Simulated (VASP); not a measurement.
# Yb (Fm-3m) in VASP: notebook

Yb is run at these levels: LDA; tasks: single point.

Everything below comes from runs of VASP 6.6.1. Logs are shortened: lines on timing, memory, paths and dates and some standing lists are left out, and cuts for length are marked.

**1. The cell of the first run**

The structure is cubic, space group Fm-3m (No. 225). The conventional cell has a = 5.039 Å, b = 5.039 Å, c = 5.039 Å, α = 90.00°, β = 90.00°, γ = 90.00°. Within 4.7 Å of Yb (site symmetry m-3m) lie 12 Yb at 3.56 Å.

**2. Single point, LDA, collinear spin, ferromagnetic start (31.99 Å³/atom)**

The input, INCAR:

```
SYSTEM = Yb
PREC = Accurate
ENCUT = 520
EDIFF = 1E-6
ISMEAR = -1
SIGMA = 0.05
LREAL = .FALSE.
LASPH = .TRUE.
NELM = 150
ALGO = Normal
ISIF = 2
LWAVE = .FALSE.
LCHARG = .FALSE.
ISPIN = 2
MAGMOM = 1
LORBIT = 11
LMAXMIX = 6
GGA = CA
NBANDS = 22
```

The input, KPOINTS:

```
Automatic mesh
0
G
  18 18 18
  0 0 0
```

The input, POSCAR:

```
Yb
1.0
    0.0000000000      2.5196983814      2.5196983814
    2.5196983814      0.0000000000      2.5196983814
    2.5196983814      2.5196983814      0.0000000000
Yb
1
Direct
    0.0000000000      0.0000000000      0.0000000000
```

Potentials or basis: VASP PAW PBE potentials, release 64 (Yb).

On the command line:

```console
$ cat potpaw_PBE.64/Yb/POTCAR > POTCAR
$ mpirun -np 1 vasp_std > vasp.out
```

OUTCAR:

```text
SYSTEM = Yb
   PREC = Accurate
   ENCUT = 520
   EDIFF = 1E-6
   ISMEAR = -1
   LREAL = .FALSE.
   LASPH = .TRUE.
   NELM = 150
   ISIF = 2
   ISPIN = 2
   LORBIT = 11
   GGA = CA

 ion  position               nearest neighbor table
   1  0.000  0.000  0.000-

  LATTYP: Found a face centered cubic cell.
 ALAT       =     5.0393967628

  Lattice vectors:

 A1 = (   0.0000000000,   2.5196983814,   2.5196983814)
 A2 = (   2.5196983814,   0.0000000000,   2.5196983814)
 A3 = (   2.5196983814,   2.5196983814,   0.0000000000)

Analysis of symmetry for initial positions (statically):
=====================================================================
 Subroutine PRICEL returns:
 Original cell was already a primitive cell.

 Routine SETGRP: Setting up the symmetry group for a
 face centered cubic supercell.

 Subroutine GETGRP returns: Found 48 space group operations
 (whereof 48 operations were pure point group operations)
 out of a pool of 48 trial point group operations.

The static configuration has the point symmetry O_h .

Analysis of symmetry for dynamics (positions and initial velocities):
=====================================================================
 Subroutine PRICEL returns:
 Original cell was already a primitive cell.

 Routine SETGRP: Setting up the symmetry group for a
 face centered cubic supercell.

 Subroutine GETGRP returns: Found 48 space group operations
 (whereof 48 operations were pure point group operations)
 out of a pool of 48 trial point group operations.

The dynamic configuration has the point symmetry O_h .

Analysis of structural, dynamic, and magnetic symmetry:
=====================================================================
 Subroutine PRICEL returns:
 Original cell was already a primitive cell.

 Routine SETGRP: Setting up the symmetry group for a
 face centered cubic supercell.

 Subroutine GETGRP returns: Found 48 space group operations
 (whereof 48 operations were pure point group operations)
 out of a pool of 48 trial point group operations.

The overall configuration has the point symmetry O_h .

 Subroutine INISYM returns: Found 48 space group operations
 (whereof 48 operations are pure point group operations),
 and found     1 'primitive' translations

----------------------------------------------------------------------------------------

                                     Primitive cell

  volume of cell :      31.9945

  direct lattice vectors                    reciprocal lattice vectors
     0.000000000  2.519698381  2.519698381    -0.198436449  0.198436449  0.198436449
     2.519698381  0.000000000  2.519698381     0.198436449 -0.198436449  0.198436449
     2.519698381  2.519698381  0.000000000     0.198436449  0.198436449 -0.198436449

  length of vectors
     3.563391624  3.563391624  3.563391624     0.343702012  0.343702012  0.343702012

  position of ions in fractional coordinates (direct lattice)
     0.000000000  0.000000000  0.000000000

  ion indices of the primitive-cell ions
   primitive index   ion index
                 1           1

----------------------------------------------------------------------------------------

 KPOINTS: Automatic mesh

Automatic generation of k-mesh.
 Grid dimensions read from file:
 generate k-points for:   18   18   18

 Generating k-lattice:

  Cartesian coordinates                     Fractional coordinates (reciprocal lattice)
    -0.011024247  0.011024247  0.011024247     0.055555556  0.000000000  0.000000000
     0.011024247 -0.011024247  0.011024247     0.000000000  0.055555556  0.000000000
     0.011024247  0.011024247 -0.011024247     0.000000000  0.000000000  0.055555556

  Length of vectors
     0.019094556  0.019094556  0.019094556

  Shift w.r.t. Gamma in fractional coordinates (k-lattice)
     0.000000000  0.000000000  0.000000000

 Subroutine IBZKPT returns following result:
 ===========================================

 Found    195 irreducible k-points:

 Following reciprocal coordinates:
            Coordinates               Weight
  0.000000  0.000000  0.000000      1.000000
  0.055556  0.000000  0.000000      8.000000
  0.111111  0.000000  0.000000      8.000000
  0.166667  0.000000  0.000000      8.000000
  0.222222  0.000000  0.000000      8.000000
  0.277778  0.000000  0.000000      8.000000
[... 16 lines left out ...]
 -0.277778  0.055556  0.000000     24.000000
 -0.222222  0.055556  0.000000     24.000000
 [... further k-points ...]
   k-points           NKPTS =    195   k-points in BZ     NKDIM =    195   number of bands    NBANDS=     22
   number of dos      NEDOS =    301   number of ions     NIONS =      1
   total plane-waves  NPLWV =  21952
   dimension x,y,z NGX =    28 NGY =   28 NGZ =   28
   dimension x,y,z NGXF=    56 NGYF=   56 NGZF=   56
   ions per type =               1
   NGX,Y,Z   is equivalent  to a cutoff of  13.06, 13.06, 13.06 a.u.
   NGXF,Y,Z  is equivalent  to a cutoff of  26.13, 26.13, 26.13 a.u.
 SYSTEM =  Yb
   PREC   = accura    normal or accurate (medium, high low for compatibility)
   ISTART =      0    job   : 0-new  1-cont  2-samecut
   ICHARG =      2    charge: 1-file 2-atom 10-const
   ISPIN  =      2    spin polarized calculation?
   LNONCOLLINEAR =      F non collinear calculations
   LSORBIT =      F    spin-orbit coupling
   LASPH  =      T    aspherical Exc in radial PAW
   ENCUT  =  520.0 eV  38.22 Ry    6.18 a.u.   6.63  6.63  6.63*2*pi/ulx,y,z
   NELM   =    150;   NELMIN=  2; NELMDL= -5     # of ELM steps
   EDIFF  = 0.1E-05   stopping-criterion for ELM
   LREAL  =      F    real-space projection
   EDIFFG = 0.1E-04   stopping-criterion for IOM
   NSW    =      0    number of steps for IOM
   IBRION =     -1    ionic relax: 0-MD 1-quasi-New 2-CG
   NFREE  =      0    steps in history (QN), initial steepest desc. (CG)
   ISIF   =      2    stress and relaxation
   ISYM   =      2    0-nonsym 1-usesym 2-fastsym
   POTIM  = 0.5000    time-step for ionic-motion
   TEBEG  =    0.0;   TEEND  =   0.0 temperature during run
   PSTRESS=    0.0 pullay stress
   NELECT =      24.0000    total number of electrons
   NUPDOWN=      -1.0000    fix difference up-down
   EMIN   =  10.00;   EMAX   =-10.00  energy-range for DOS
   EFERMI =   0.00;   METHOD = LEGACY
   ISMEAR =    -1;   SIGMA  =   0.05  broadening in eV -4-tet -1-fermi 0-gaus
   EFERMI_NEDOS =   21; number of points for ismear=-14 and -15
   IALGO  =     38    algorithm
   IMIX   =      4    mixing-type and parameters
     AMIX     =   0.40;   BMIX     =  1.00
     AMIX_MAG =   1.60;   BMIX_MAG =  1.00
  volume/ion in A,a.u.               =      31.99       215.91
  Fermi-wavevector in a.u.,A,eV,Ry     =   1.487488  2.810944 30.104514  2.212619
  Thomas-Fermi vector in A             =   2.600642
   LORBIT       =     11    0 simple, 1 ext, 2 COOP (PROOUT), +10 PAW based schemes
   GGA     = CA    functional components
   LHFCALC =     F    Hartree Fock is set to
   AEXX    =    0.0000 exact exchange contribution
   IVDW    =     0    specifies the selected vdW correction
   LEPSILON=     F    determine dielectric tensor
   LRPA    =     F    only Hartree local field effects (RPA)
 spin polarized calculation
  energy-cutoff  :      520.00
  volume of cell :       31.99
 maximum number of plane-waves:       889
   NGX = 13   NGY = 13   NGZ = 13

 number of electron      24.0000000 magnetization       0.0005281

 number of electron      24.0000000 magnetization      -0.0003958

 Free energy of the ion-electron system (eV)
  ---------------------------------------------------
  ext. energy  EPLUGINS =         0.00000000
  ---------------------------------------------------
  free energy    TOTEN  =        -4.17052338 eV

  energy without entropy =       -4.15822029  energy(sigma->0) =       -4.16437184

 E-fermi :   1.6490     XC(G=0): -10.2977

 val. band max:        1.6270418211   @ k =  -0.2778   0.4444   0.2222
 cond. band min:       1.6563073182   @ k =   0.5000   0.4444   0.0556
 fundamental gap:      0.0292654971
 Fermi energy:         1.6489922147

 spin component 1

 k-point     1 :       0.0000    0.0000    0.0000
  band No.  band energies     occupation
      1     -49.6968      1.00000
      2     -21.9793      1.00000
      3     -21.9793      1.00000
      4     -21.9793      1.00000
      5      -3.7232      1.00000
      6       1.0814      0.99999
[... 14 lines left out ...]
     21      14.9030      0.00000
     22      16.9410      0.00000

 k-point     2 :       0.0556    0.0000    0.0000
  band No.  band energies     occupation
      1     -49.6959      1.00000
      2     -21.9957      1.00000
      3     -21.9814      1.00000
      4     -21.9814      1.00000
      5      -3.6412      1.00000
      6       1.0819      0.99999
[... 14 lines left out ...]
     21      15.0770      0.00000
     22      17.5525      0.00000
[... 523 lines left out ...]
     21      17.3184      0.00000
     22      18.3003      0.00000

 k-point    24 :      -0.2222    0.0556    0.0000
  band No.  band energies     occupation
      1     -49.6822      1.00000
      2     -22.2293      1.00000
      3     -22.0286      1.00000
      4     -22.0063      1.00000
      5      -2.2624      1.00000
      6       1.1003      0.99998
[... 14 lines left out ...]
     21      16.9225      0.00000
     22      18.1967      0.00000

 [... further k-points ...]

 spin component 2

 k-point     1 :       0.0000    0.0000    0.0000
  band No.  band energies     occupation
      1     -49.6968      1.00000
      2     -21.9794      1.00000
      3     -21.9794      1.00000
      4     -21.9794      1.00000
      5      -3.7239      1.00000
      6       1.0815      0.99999
[... 14 lines left out ...]
     21      14.9024      0.00000
     22      16.9405      0.00000

 k-point     2 :       0.0556    0.0000    0.0000
  band No.  band energies     occupation
      1     -49.6959      1.00000
      2     -21.9958      1.00000
      3     -21.9815      1.00000
      4     -21.9815      1.00000
      5      -3.6418      1.00000
      6       1.0820      0.99999
[... 14 lines left out ...]
     21      15.0764      0.00000
     22      17.5519      0.00000
[... 523 lines left out ...]
     21      17.3176      0.00000
     22      18.2997      0.00000

 k-point    24 :      -0.2222    0.0556    0.0000
  band No.  band energies     occupation
      1     -49.6821      1.00000
      2     -22.2294      1.00000
      3     -22.0287      1.00000
      4     -22.0064      1.00000
      5      -2.2631      1.00000
      6       1.1004      0.99998
[... 14 lines left out ...]
     21      16.9218      0.00000
     22      18.1962      0.00000

 [... further k-points ...]

------------------------ aborting loop because EDIFF is reached ----------------------------------------

  FORCE on cell =-STRESS in cart. coord.  units (eV):
  Direction    XX          YY          ZZ          XY          YZ          ZX
  --------------------------------------------------------------------------------------
  -------------------------------------------------------------------------------------
  Total       -1.1098040     -1.1098040     -1.1098040      0.0000000     -0.0000000      0.0000000
  in kB      -55.5752189    -55.5752189    -55.5752189      0.0000000     -0.0000000      0.0000000
  external PRESSURE =     -55.5752189 kB  Pullay stress =       0.0000000 kB

 VOLUME and BASIS-vectors are now :
 -----------------------------------------------------------------------------
  energy-cutoff  :      520.00
  volume of cell :       31.99
      direct lattice vectors                 reciprocal lattice vectors
     0.000000000  2.519698381  2.519698381    -0.198436449  0.198436449  0.198436449
     2.519698381  0.000000000  2.519698381     0.198436449 -0.198436449  0.198436449
     2.519698381  2.519698381  0.000000000     0.198436449  0.198436449 -0.198436449

 POSITION                                       TOTAL-FORCE (eV/Angst)
 -----------------------------------------------------------------------------------
      0.00000      0.00000      0.00000         0.000000      0.000000      0.000000
 -----------------------------------------------------------------------------------
    total drift:                               -0.000000     -0.000000     -0.000000

  FREE ENERGIE OF THE ION-ELECTRON SYSTEM (eV)
  ---------------------------------------------------
  free  energy   TOTEN  =        -4.1705233838 eV

  energy  without entropy=       -4.1582202882  energy(sigma->0) =       -4.16437184

 total charge

# of ion       s       p       d       f       tot
--------------------------------------------------
    1        2.242   5.950   0.325  13.595  22.113

 magnetization (x)

# of ion       s       p       d       f       tot
--------------------------------------------------
    1       -0.000  -0.000  -0.000   0.000   0.000
```

Run time: 32 min. Hardware: 1 thread of Intel Xeon 8259CL, shared host; peak memory 0.35 GiB.

Results:

```
Free energy                                           : -4.1705 eV
Pressure                                              : -5.6 GPa
Band gap on the k mesh                                : zero (filled and empty bands overlap)
Net moment                                            : 0.00 μB per cell
Valence electrons inside the program's atomic spheres : Yb 22.11
```

Levels at points of the mesh, in eV from the Fermi level:
Spin up:
```tsv
k point	band 10	band 11	band 12	band 13	band 14	band 15
(0.00, 0.00, 0.00)	-0.31	-0.31	-0.31	2.87	2.87	2.87
(0.50, 0.00, 0.00)	-0.34	-0.34	-0.31	0.78	2.63	2.63
(0.50, 0.50, 0.00)	-0.38	-0.36	-0.36	-0.14	2.29	7.04
```
Spin down:
| k point | band 10 | band 11 | band 12 | band 13 | band 14 | band 15 |
| --- | --- | --- | --- | --- | --- | --- |
| (0.00, 0.00, 0.00) | -0.31 | -0.31 | -0.31 | 2.87 | 2.87 | 2.87 |
| (0.50, 0.00, 0.00) | -0.34 | -0.34 | -0.31 | 0.78 | 2.63 | 2.63 |
| (0.50, 0.50, 0.00) | -0.38 | -0.36 | -0.36 | -0.15 | 2.29 | 7.04 |

Caveat: the cell stands under tension; the PAW data sets were made with another functional, which shifts forces and pressure a little; spin-orbit coupling is left out, which moves the levels of the heavy elements. The state reached can hang on the start; a lower one may exist.

**3. Single point, LDA, collinear spin, ferromagnetic start (33.18 Å³/atom)**

This run uses another cell than the first one, of 33.18 Å³/atom.

The input, INCAR:

```
  PREC = Accurate
  ENCUT = 520
  EDIFF = 1E-6
  ISMEAR = -1
  SIGMA = 0.05
  LREAL = F
  LASPH = T
  NELM = 150
  ALGO = Normal
  ISIF = 2
  LWAVE = F
  LCHARG = T
  ISPIN = 2
  MAGMOM = 1
  LORBIT = 11
  LMAXMIX = 6
  GGA = CA
  LELF = T
  LVHAR = T
  NBANDS = 22
```

The input, KPOINTS:

```
Automatic mesh
0
Gamma
  18 18 18
```

The input, POSCAR:

```
Yb
1.0
    0.0000000000      2.5504294391      2.5504294391
    2.5504294391      0.0000000000      2.5504294391
    2.5504294391      2.5504294391      0.0000000000
Yb
1
Direct
    0.0000000000      0.0000000000      0.0000000000
```

Potentials or basis: VASP PAW PBE potentials, release 64 (Yb).

On the command line:

```console
$ cat potpaw_PBE.64/Yb/POTCAR > POTCAR
$ mpirun -np 1 vasp_std > vasp.out
```

OUTCAR:

```text
PREC = Accurate
   ENCUT = 520
   EDIFF = 1E-6
   ISMEAR = -1
   LREAL = F
   LASPH = T
   NELM = 150
   ISIF = 2
   ISPIN = 2
   LORBIT = 11
   GGA = CA

 ion  position               nearest neighbor table
   1  0.000  0.000  0.000-

  LATTYP: Found a face centered cubic cell.
 ALAT       =     5.1008588782

  Lattice vectors:

 A1 = (   0.0000000000,   2.5504294391,   2.5504294391)
 A2 = (   2.5504294391,   0.0000000000,   2.5504294391)
 A3 = (   2.5504294391,   2.5504294391,   0.0000000000)

Analysis of symmetry for initial positions (statically):
=====================================================================
 Subroutine PRICEL returns:
 Original cell was already a primitive cell.

 Routine SETGRP: Setting up the symmetry group for a
 face centered cubic supercell.

 Subroutine GETGRP returns: Found 48 space group operations
 (whereof 48 operations were pure point group operations)
 out of a pool of 48 trial point group operations.

The static configuration has the point symmetry O_h .

Analysis of symmetry for dynamics (positions and initial velocities):
[... 779 lines left out ...]
     22      17.6505      0.00000

 [... further k-points ...]

 spin component 2

 k-point     1 :       0.0000    0.0000    0.0000
  band No.  band energies     occupation
      1     -49.8330      1.00000
      2     -22.1465      1.00000
      3     -22.1465      1.00000
      4     -22.1465      1.00000
      5      -3.7672      1.00000
      6       0.9961      0.99998
[... 589 lines left out ...]
     21      16.3759      0.00000
     22      17.6504      0.00000

 [... further k-points ...]

------------------------ aborting loop because EDIFF is reached ----------------------------------------

  FORCE on cell =-STRESS in cart. coord.  units (eV):
  Direction    XX          YY          ZZ          XY          YZ          ZX
  --------------------------------------------------------------------------------------
  -------------------------------------------------------------------------------------
  Total       -0.4282925     -0.4282925     -0.4282925      0.0000000      0.0000000      0.0000000
  in kB      -20.6814544    -20.6814544    -20.6814544      0.0000000      0.0000000      0.0000000
  external PRESSURE =     -20.6814544 kB  Pullay stress =       0.0000000 kB

 VOLUME and BASIS-vectors are now :
 -----------------------------------------------------------------------------
  energy-cutoff  :      520.00
  volume of cell :       33.18
      direct lattice vectors                 reciprocal lattice vectors
     0.000000000  2.550429439  2.550429439    -0.196045416  0.196045416  0.196045416
     2.550429439  0.000000000  2.550429439     0.196045416 -0.196045416  0.196045416
     2.550429439  2.550429439  0.000000000     0.196045416  0.196045416 -0.196045416

 POSITION                                       TOTAL-FORCE (eV/Angst)
 -----------------------------------------------------------------------------------
      0.00000      0.00000      0.00000        -0.000000     -0.000000     -0.000000
 -----------------------------------------------------------------------------------
    total drift:                               -0.000000     -0.000000     -0.000000

  FREE ENERGIE OF THE ION-ELECTRON SYSTEM (eV)
  ---------------------------------------------------
  free  energy   TOTEN  =        -4.1551874948 eV

  energy  without entropy=       -4.1430056510  energy(sigma->0) =       -4.14909657

 total charge

# of ion       s       p       d       f       tot
--------------------------------------------------
    1        2.238   5.948   0.305  13.603  22.094

 magnetization (x)

# of ion       s       p       d       f       tot
--------------------------------------------------
    1        0.000  -0.000  -0.000   0.000   0.000
```

Run time: 19 min. Hardware: 1 thread of Intel Xeon 8259CL, shared host; peak memory 0.34 GiB.

What came out:

| Quantity | Value |
| --- | --- |
| Free energy | -4.1552 eV |
| Pressure | -2.1 GPa |
| Band gap on the k mesh | zero (filled and empty bands overlap) |
| Net moment | 0.00 μB per cell |
| Valence electrons inside the program's atomic spheres | Yb 22.09 |

Caveat: the PAW data sets were made with another functional, which shifts forces and pressure a little; spin-orbit coupling is left out, which moves the levels of the heavy elements. The state reached can hang on the start; a lower one may exist.

The gap in the log of VASP goes by the Fermi energy; the results here count the filled bands.